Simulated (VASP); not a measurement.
**TiSe2: single point with PBE+D3(BJ)**

TiSe2, a slab with vacuum:

```
CELL_PARAMETERS angstrom
3.53600 0.00000 0.00000
-1.76800 3.06227 0.00000
0.00000 0.00000 41.93688
ATOMIC_POSITIONS crystal
Se 0.66667 0.33333 0.34791
Se 0.33333 0.66667 0.42120
Se 0.66667 0.33333 0.48819
Se 0.33333 0.66667 0.56148
Ti 0.00000 0.00000 0.38475
Ti 0.00000 0.00000 0.52464
```

```
Program                : VASP 6.6.1
Task                   : single point
Functional             : PBE
Dispersion             : D3(BJ)
Potentials or basis    : VASP PAW PBE potentials, release 64 (Se, Ti_sv)
Cutoff                 : 400 eV
k mesh                 : 12 × 12 × 1
Occupations            : gaussian, width 0.05 eV
Spin                   : no spin polarisation
Dipole correction      : yes
Further INCAR settings : ALGO = Normal; EDIFF = 1e-06; NBANDS = 33; NELMDL = -8
```

```json
{"Largest force": "0.025 eV/Å", "Band gap on the k mesh": "zero (bands 24 and 25 overlap by 0.52 eV)", "Dispersion energy per atom": "-0.364 eV", "Work function of the upper face": "5.40 eV", "Work function of the lower face": "5.40 eV"}
```

Forces in eV/Å, atoms in the order of the input:
```
Se   0.000  0.000 -0.025
Se   0.000  0.000  0.023
Se   0.000  0.000 -0.023
Se   0.000  0.000  0.025
Ti   0.000  0.000  0.002
Ti   0.000  0.000 -0.002
```

Levels at points of the mesh, in eV from the Fermi level:
```tsv
k point	band 20	band 21	band 22	band 23	band 24	band 25	band 26	band 27	band 28	band 29
(0.00, 0.00, 0.00)	-0.54	0.38	0.38	0.47	0.47	0.49	0.49	0.53	0.53	0.79
(0.50, 0.00, 0.00)	-2.25	-2.17	-1.44	-1.21	-0.97	-0.05	0.09	1.37	1.38	1.74
```

Run time: 12 min on 1 thread of Intel Xeon 8259CL, on a shared host, peak memory 0.51 GiB.
